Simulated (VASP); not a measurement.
Input of a VASP 6.6.1 run:

Contents of INCAR:

```
SYSTEM = GaN
PREC     = Accurate       ! precision mode
ENCUT    = 520            ! plane-wave cutoff, eV
EDIFF    = 1E-6           ! SCF threshold, eV
ISMEAR   = 0              ! smearing method
SIGMA    = 0.05           ! smearing width, eV
LREAL    = .False.        ! projectors in reciprocal space
LASPH    = .True.         ! aspherical terms in the spheres
NELM     = 100            ! most SCF steps
ALGO     = Normal         ! electronic algorithm
ISIF     = 2              ! what is computed and relaxed
LWAVE    = .False.        ! write WAVECAR
LCHARG   = .False.        ! write CHGCAR
LDIPOL   = .True.       
IDIPOL   = 3            
DIPOL    = 0.5 0.5 0.500
GGA      = PE             ! functional
IBRION   = 2              ! ionic algorithm
NSW      = 80             ! ionic steps
EDIFFG   = -0.02          ! ionic threshold
KPAR     = 4
```

File KPOINTS:

```
regular mesh
0
Gamma
  9 9 1
  0 0 0
```

The input POSCAR:

```
GaN
1.0
    3.2184289160      0.0000000000      0.0000000000
   -1.6092144580      2.7872412015      0.0000000000
    0.0000000000      0.0000000000     28.7538498141
N Ga
6 6
Direct
    0.3333333333      0.6666666667      0.2608346377
    0.6666666667      0.3333333333      0.3520055680
    0.3333333333      0.6666666667      0.4431764983
    0.6666666667      0.3333333333      0.5343474286
    0.3333333333      0.6666666667      0.6255183588
    0.6666666667      0.3333333333      0.7166892891
    0.6666666667      0.3333333333      0.2833107109
    0.3333333333      0.6666666667      0.3744816412
    0.6666666667      0.3333333333      0.4656525714
    0.3333333333      0.6666666667      0.5568235017
    0.6666666667      0.3333333333      0.6479944320
    0.3333333333      0.6666666667      0.7391653623
```

Potentials or basis: VASP PAW PBE potentials, release 64 (N, Ga_d).

The run is started by

```bash
$ cat potpaw_PBE.64/N/POTCAR potpaw_PBE.64/Ga_d/POTCAR > POTCAR
$ mpirun -np 4 vasp_std > vasp.out
```

Estimate the band gap on the k mesh.

zero (bands 54 and 55 overlap by 0.06 eV).

Estimate the energy gained by relaxing.

26.5 meV/atom.

Forces in eV/Å, atoms in the order of the input:
```
N    0.000  0.000 -0.005
N    0.000  0.000  0.003
N    0.000  0.000  0.006
N    0.000  0.000 -0.003
N    0.000  0.000 -0.003
N    0.000  0.000 -0.001
Ga   0.000  0.000  0.006
Ga   0.000  0.000  0.003
Ga   0.000  0.000  0.000
Ga   0.000  0.000 -0.009
Ga   0.000  0.000 -0.001
Ga   0.000  0.000  0.003
```

The PBE relaxation behind this (12 atoms in its input) needed 49 min of wall time on 4 MPI ranks of AMD EPYC 7R43 (Zen 3). The host was shared with other jobs, which can slow a run.
